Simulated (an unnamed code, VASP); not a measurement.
Ca2RuO3 in VASP and in the unnamed code

```
Ca Ru O
1.0
     3.37543   -0.00022    0.00004
    -0.00035    5.84883    0.00094
     0.00006    0.00121    7.47887
Ca Ru O
4 2 6
Cartesian
  3.3755 1.9505 2.3352
  1.6876 4.8750 2.3357
  1.6875 0.9749 5.1441
  3.3751 3.8992 5.1446
  3.3754 -0.0002 0.0000
  1.6875 2.9243 0.0005
  3.3753 1.9496 6.5279
  1.6874 4.8741 6.5284
  1.6877 0.9757 0.9515
  3.3752 3.9000 0.9520
  1.6875 2.9249 3.7399
  3.3755 0.0004 3.7395
```

Change from the starting cell: cell x2, atoms moved at random (sigma 0.05 Å) and cell strained at random (1.5 %), then relaxed without symmetry.

Alike in both runs: functional PBE; k mesh 4 × 2 × 2; occupations gaussian, width 0.1 eV; no spin polarisation.

The unnamed code relaxed the structure, and its values are those at the end. VASP's run is a single point on that final structure, the one shown.

|  | VASP | unnamed code |
| --- | --- | --- |
| version | VASP 6.6.1 | unnamed code |
| potentials or method | VASP PAW PBE potentials, release 64 (Ca_sv, Ru_pv, O) | scalar-relativistic, plane waves, PAW |
| plane-wave cutoff (eV) | 520 | 420 |
| valence electrons in the cell | 104 | 108 |

The unnamed code gave:

```
gap on the k mesh at the Fermi level (eV) : 1.52
least direct gap on the mesh (eV)         : 1.55
pressure (GPa)                            : 0.0
rms of the force components (eV/Å)        : 0.000
```

Which values does VASP return?

gap on the k mesh at the Fermi level (eV): 1.52; least direct gap on the mesh (eV): 1.55; pressure (GPa): 0.5; rms of the force components (eV/Å): 0.009.

VASP's potentials hold 104 valence electrons a cell and the unnamed code's 108, so a difference there can come from the potentials and not from the codes.

The k mesh is coarse, so the values compare programs but aren't converged.

Cost of the runs:

|  | VASP | unnamed code |
| --- | --- | --- |
| wall time | not given | 163 s |
| run on | 1 core | 1 thread |
| processor | Intel Xeon 6975P-C (Granite Rapids) | Intel Xeon at 2.5 GHz (Skylake/Cascade Lake) |
| launch command | `mpirun -np 1 vasp_std > vasp.out` | `dft run input.yaml --threads 1 --pin off --max-ram 2560MiB --backend cpu --events-out ev --progress --plain --runs-dir out` |

Each time is that of a single run on a shared host, so it is rough. The unnamed code's time covers its whole relaxation, of 9 steps. The unnamed code was a development build. These times show the scale of the cost.
